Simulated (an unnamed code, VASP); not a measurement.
MnO in VASP and in the unnamed code

```
Mn O
1.0
     0.00000    2.22391    2.22391
     2.22391    0.00000    2.22391
     2.22391    2.22391    0.00000
Mn O
1 1
Direct
  0.00000 0.00000 0.00000
  0.50000 0.50000 0.50000
```

Alike in both runs: task single point; functional r2SCAN-based global hybrid with a share of 0.15 of exact exchange; k mesh 6 × 6 × 6; occupations fermi-dirac, width 0.05 eV; collinear spin.

|  | VASP | unnamed code |
| --- | --- | --- |
| version | VASP 6.6.1 | unnamed code |
| potentials or method | VASP PAW PBE potentials, release 64 (Mn_pv, O) | unnamed-code PAW |
| plane-wave cutoff (eV) | 520 | 500 |
| valence electrons in the cell | 19 | 21 |

VASP gave:

| Item | Value |
| --- | --- |
| gap on the k mesh at the Fermi level (eV) | 1.45 |
| least direct gap on the mesh (eV) | 4.32 |
| pressure (GPa) | -0.4 |
| net moment per atom (μB) | 2.50 |
| size of the moment on the site where the two differ most (μB) | 4.59 |

Task: Estimate the unnamed code's values.

Result: gap on the k mesh at the Fermi level (eV): 1.44; least direct gap on the mesh (eV): 4.31; pressure (GPa): -0.8; net moment per atom (μB): 2.50; size of the moment on the site where the two differ most (μB): 4.32.

VASP's potentials were made for PBE, not for r2SCAN-based global hybrid. Site moments also hang on the region over which each program counts them. VASP's potentials hold 19 valence electrons a cell and the unnamed code's 21, so a difference there can come from the potentials and not from the codes.

Noted on the unnamed code's run: the magnetic or orbital state may not be the lowest.

Time and hardware:

|  | VASP | unnamed code |
| --- | --- | --- |
| wall time | not given | 32 s |
| run on | 4 cores (one MPI rank each) | 2 threads |
| processor | Intel Xeon Platinum 8375C (Ice Lake) | Arm Neoverse V1 |
| launch command | `mpirun -np 4 vasp_std > vasp.out` | `dft run input.yaml --threads 2 --pin off --max-ram 5632MiB --backend cpu --events-out ev --progress --plain --runs-dir out` |

Each run was timed once on a host shared with other jobs, which can slow it. A run may also have computed things that aren't shown. The unnamed code was a development build.
